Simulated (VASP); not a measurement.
# BaTiO3 in VASP: notebook, part 2 of 2

VASP 6.6.1. Earlier steps stand in the parts before.

### 5 Single point, PBE+D3(BJ)

Input file INCAR:

```
ALGO = Normal
EDIFF = 1E-6
ENCUT = 520
GGA = PE
ISIF = 2
ISMEAR = -1
IVDW = 12
LASPH = T
LCHARG = F
LREAL = Auto
LWAVE = F
NBANDS = 73
NELM = 80
PREC = Accurate
SIGMA = 0.05
```

Input file KPOINTS:

```
k-points
0
Gamma
  2 2 1
```

Input file POSCAR:

```
BaTiO3
1.0
    5.6546840000      0.0000000000      0.0000000000
   -2.8273420000      4.8971000000      0.0000000000
    0.0000000000      0.0000000000     16.7216630000
Ba Ti O
3 3 9
Direct
    0.0000000000      0.0000000000      0.0598026644
    0.6968417702      0.3184333585      0.1687990004
    0.3761594055      0.7046415225      0.3303499179
    0.3333299300      0.6666598599      0.1246765947
    0.0103412216      0.0346531621      0.2529293887
    0.7233662392      0.4135712973      0.3987103436
    0.4971003247      0.9942006494      0.0657111676
    0.0058001900      0.5029098854      0.0657111676
    0.4971096955      0.5029098854      0.0657111676
    0.1797200262      0.3853300933      0.2045370727
    0.6890231486      0.8091727757      0.2077424955
    0.2260524099      0.8940393294      0.2126941561
    0.9358221994      0.7510159074      0.3733480336
    0.3991195579      0.3027914480      0.3634566729
    0.8392978969      0.1815360111      0.3467956506
```

Potentials or basis: VASP PAW PBE potentials, release 64 (Ba_sv, Ti_sv, O).

Launch:

```bash
$ cat potpaw_PBE.64/Ba_sv/POTCAR potpaw_PBE.64/Ti_sv/POTCAR potpaw_PBE.64/O/POTCAR > POTCAR
$ mpirun -np 1 vasp_std > vasp.out
```

OUTCAR:

```text
EDIFF = 1E-6
   ENCUT = 520
   GGA = PE
   ISIF = 2
   ISMEAR = -1
   IVDW = 12
   LASPH = T
   LREAL = Auto
   NELM = 80
   PREC = Accurate
 IVDW          = 12

 ion  position               nearest neighbor table
   1  0.000  0.000  0.060-   9 2.83   8 2.83   7 2.83   7 2.83   8 2.83   9 2.83  11 2.91  12 3.05
                            10 3.07   5 3.23   4 3.44   4 3.44   4 3.44   2 3.55   2 3.81   2 3.87
   2  0.697  0.318  0.169-   8 2.30   7 2.35   9 2.55  10 2.63  12 2.65  11 2.87  11 2.93  10 3.19
                             4 3.21  12 3.22   5 3.25  15 3.28   4 3.28   1 3.55   4 3.56   5 3.66
   3  0.376  0.705  0.330-  14 2.40  11 2.58  12 2.58  10 2.63  15 2.67  13 2.73  15 3.01  13 3.13
                             6 3.33   5 3.37   6 3.40   4 3.45   5 3.53   5 3.65   6 3.66   2 4.04
   4  0.333  0.667  0.125-   8 1.88   9 1.88   7 1.88  10 1.92  12 2.23  11 2.24   2 3.21   2 3.28
                             1 3.44   1 3.44   1 3.44   3 3.45   2 3.56
   5  0.010  0.035  0.253-  11 1.78  12 1.88  10 1.90  15 2.21   1 3.23   2 3.25   3 3.37   3 3.53
                             3 3.65   2 3.66   2 3.79
[... 513 lines left out ...]
  FORCE on cell =-STRESS in cart. coord.  units (eV):
  Direction    XX          YY          ZZ          XY          YZ          ZX
  --------------------------------------------------------------------------------------
  -------------------------------------------------------------------------------------
  Total      10.08133     9.97372     6.45896     3.77659    -5.80725     1.28542
  in kB      34.88203    34.50968    22.34840    13.06723   -20.09343     4.44762
  external pressure =       30.58 kB  Pullay stress =        0.00 kB

 VOLUME and BASIS-vectors are now :
 -----------------------------------------------------------------------------
  energy-cutoff  :      520.00
  volume of cell :      463.05
      direct lattice vectors                 reciprocal lattice vectors
     5.654684000  0.000000000  0.000000000     0.176844542  0.102101244  0.000000000
    -2.827342000  4.897100000  0.000000000     0.000000000  0.204202487  0.000000000
     0.000000000  0.000000000 16.721663000     0.000000000  0.000000000  0.059802664

 POSITION                                       TOTAL-FORCE (eV/Angst)
 -----------------------------------------------------------------------------------
      0.00000      0.00000      1.00000         0.408157     -0.133787     -2.006917
      3.04010      1.55940      2.82260        -2.282881      1.111144      1.902064
      0.13480      3.45070      5.52400        -1.121815      1.103986      0.566426
      0.00000      3.26470      2.08480         0.686720      0.157444     -5.456110
     -0.03950      0.16970      4.22940         1.634470      0.438439      1.899125
      2.92110      2.02530      6.66710         2.107982     -2.484260     -0.865831
      0.00000      4.86870      1.09880         0.086279     -1.504984      0.412941
     -1.38910      2.46280      1.09880         1.863326      1.425686      0.136950
      1.38910      2.46280      1.09880        -1.321546      0.859408      1.101786
     -0.07320      1.88700      3.42020         0.253466     -3.237670      1.868892
      1.60840      3.96260      3.47380         0.641812      1.207822     -0.061741
     -1.24950      4.37820      3.55660        -2.017270      0.223800      0.483526
      3.16840      3.67780      6.24300        -0.345154      0.440544     -0.692928
      1.40080      1.48280      6.07760         0.406374     -1.101882      0.161070
      4.23270      0.88900      5.79900        -0.999921      1.494311      0.550745
 -----------------------------------------------------------------------------------
    total drift:                                0.008863      0.011244     -0.026020

  FREE ENERGIE OF THE ION-ELECTRON SYSTEM (eV)
  ---------------------------------------------------
  free  energy   TOTEN  =      -114.6212670914 eV

  energy  without entropy=     -114.5693433476  energy(sigma->0) =     -114.59530522
```

OSZICAR:

```text
N       E                     dE             d eps       ncg     rms          rms(c)
DAV:   1     0.146527658928E+04    0.14653E+04   -0.58024E+04   632   0.152E+03
DAV:   2     0.663751288452E+02   -0.13989E+04   -0.13647E+04   771   0.426E+02
DAV:   3    -0.133022145287E+03   -0.19940E+03   -0.19831E+03   784   0.170E+02
[... 21 lines left out ...]
DAV:  25    -0.112038852422E+03   -0.23713E-04   -0.33126E-06   504   0.739E-03    0.224E-03
DAV:  26    -0.112038863602E+03   -0.11180E-04   -0.13976E-06   464   0.416E-03    0.137E-03
DAV:  27    -0.112038867243E+03   -0.36411E-05   -0.67471E-07   472   0.279E-03    0.142E-03
DAV:  28    -0.112038868395E+03   -0.11525E-05   -0.21755E-07   440   0.174E-03    0.763E-04
DAV:  29    -0.112038869294E+03   -0.89891E-06   -0.18350E-07   432   0.148E-03
   1 F= -.11462127E+03 E0= -.11459531E+03  d E =-.519237E-01
```

stdout:

```text
POSCAR found type information on POSCAR BaTiO
 POSCAR found :  3 types and      15 ions
 scaLAPACK will be used
 LDA part: xc-table for (Slater+PW92), standard interpolation
 POSCAR, INCAR and KPOINTS ok, starting setup
 FFT: planning ... GRIDC
 FFT: planning ... GRID_SOFT
 FFT: planning ... GRID
 WAVECAR not read
 entering main loop
```

Run time: 8.5 min. Hardware: 1 thread of Intel Xeon Platinum 8259CL at 2.50GHz (Skylake/Cascade Lake), shared host; peak memory 0.52 GiB.

What came out:

* Free energy: -114.6213 eV
* Largest force: 5.501 eV/Å
* Band gap on the k mesh: 0.09 eV, direct
* Dispersion energy per atom: -0.172 eV

Forces on the atoms (eV/Å):
```
Ba   0.408 -0.134 -2.007
Ba  -2.283  1.111  1.902
Ba  -1.122  1.104  0.566
Ti   0.687  0.157 -5.456
Ti   1.634  0.438  1.899
Ti   2.108 -2.484 -0.866
O    0.086 -1.505  0.413
O    1.863  1.426  0.137
O   -1.322  0.859  1.102
O    0.253 -3.238  1.869
O    0.642  1.208 -0.062
O   -2.017  0.224  0.484
O   -0.345  0.441 -0.693
O    0.406 -1.102  0.161
O   -1.000  1.494  0.551
```

Levels at points of the mesh, in eV from the valence-band top:
```tsv
k point	band 58	band 59	band 60	band 61	band 62	band 63
(0.00, 0.00, 0.00)	-0.25	-0.14	0.00	0.09	1.48	1.73
(0.50, 0.00, 0.00)	-0.63	-0.14	-0.04	0.47	1.50	1.70
(0.00, 0.50, 0.00)	-0.61	-0.19	-0.09	0.45	1.56	1.74
(0.50, 0.50, 0.00)	-0.51	-0.25	-0.08	0.45	1.35	1.78
```

Caveat: the k points lie up to 0.64 Å⁻¹ apart; spin-orbit coupling is left out, which moves the levels of the heavy elements.
